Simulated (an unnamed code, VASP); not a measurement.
**Ta: VASP beside the unnamed code**

```
Ta
1.0
    -1.65128    1.65128    1.65128
     1.65128   -1.65128    1.65128
     3.30256    3.30256    0.00000
Ta
2
Direct
  0.00642 0.99358 0.00000
  0.49358 0.50642 0.50000
```

Change from the starting cell: mode 4 (89.6 1/cm) frozen in, largest displacement +0.030 Å.

Alike in both runs: task single point; functional LDA; k mesh 18 × 18 × 10; occupations gaussian, width 0.15 eV; no spin polarisation.

|  | VASP | unnamed code |
| --- | --- | --- |
| version | VASP 6.6.1 | unnamed code |
| potentials or method | VASP PAW LDA potentials, release 64 (Ta_pv) | scalar-relativistic, plane waves, PAW |
| plane-wave cutoff (eV) | 520 | 420 |
| valence electrons in the cell | 22 | 26 |

|  | VASP | unnamed code | unnamed code less VASP |
| --- | --- | --- | --- |
| gap on the k mesh at the Fermi level (eV) | none | none | - |
| pressure (GPa) | -8.3 | -9.0 | -0.68 |
| traceless stress, the component that is largest in VASP (GPa) | 0.14 | 0.14 | -0.003 |
| rms of the force components (eV/Å) | 0.093 | 0.093 | -0.0006 |

LDA's correlation is that of Perdew and Zunger in VASP and of Perdew and Wang (1992) in the unnamed code. Atom by atom the forces differ by 0.001 eV/Å (rms over components). A gap of «none» marks a metal or a gap that the smearing closes. VASP's potentials hold 22 valence electrons a cell and the unnamed code's 26, so a difference there can come from the potentials and not from the codes.

Spin-orbit coupling is off throughout.

Time and hardware:

|  | VASP | unnamed code |
| --- | --- | --- |
| wall time | not given | 8.9 s |
| run on | 1 core | 2 threads |
| processor | Intel Xeon Platinum 8259CL (Skylake/Cascade Lake) | Arm Neoverse V1 |
| launch command | `mpirun -np 1 vasp_std > vasp.out` | `dft run input.yaml --threads 2 --pin off --max-ram 5120MiB --backend cpu --events-out ev --progress --plain --runs-dir out` |

Each time is that of a single run on a host shared with other jobs, which can slow it. A time includes anything else that the run computed. The unnamed code was a development build.
